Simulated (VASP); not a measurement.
## Mg2Ge: single point with HSE06

Crystal: Mg2Ge.

```
Ge Mg
1.0
     0.00000    3.18310    3.18310
     3.18310    0.00000    3.18310
     3.18310    3.18310    0.00000
Ge Mg
1 2
Direct
  0.00000 0.00000 0.00000
  0.25000 0.25000 0.25000
  0.75000 0.75000 0.75000
```

| Quantity | Value |
| --- | --- |
| Program | VASP 6.6.1 |
| Task | single point |
| Functional | HSE06 |
| Potentials or basis | VASP PAW PBE potentials, release 64 (Ge_d, Mg) |
| Cutoff | 520 eV |
| k mesh | 6 × 6 × 6 |
| Occupations | fermi-dirac, width 0.02 eV |
| Spin | no spin polarisation |
| Dipole correction | no |
| Grid for exact exchange (PRECFOCK) | Normal |
| Further INCAR settings | ALGO = Normal; EDIFF = 1e-06; NBANDS = 16 |
| Share of exact exchange | 0.25 |
| Screening parameter | 0.2079 1/Å |

```
Pressure               : 0.3 GPa
Band gap on the k mesh : 0.51 eV (least direct gap 1.74 eV)
```

Levels at points of the mesh, in eV from the valence-band top:
```
           k point  band 6  band 7  band 8  band 9  band 10  band 11  band 12  band 13
(0.00, 0.00, 0.00)  -10.88    0.00    0.00    0.00     1.74     3.39     3.39     3.39
(0.50, 0.00, 0.00)   -9.44   -5.42   -0.82   -0.82     1.60     3.31     3.31     5.54
(0.50, 0.50, 0.00)   -8.90   -5.04   -2.25   -2.25     0.51     1.00     8.90     8.90
```

Wall time 72 min on 1 thread of Intel(R) Xeon(R) Platinum 8488C (Sapphire Rapids), on a shared host, peak memory 0.34 GiB.

Caveat: the structure was generated, so it needn't be the stable form of Mg2Ge; the PAW data sets were made with another functional, which shifts forces and pressure a little. A k mesh can miss the band edges.
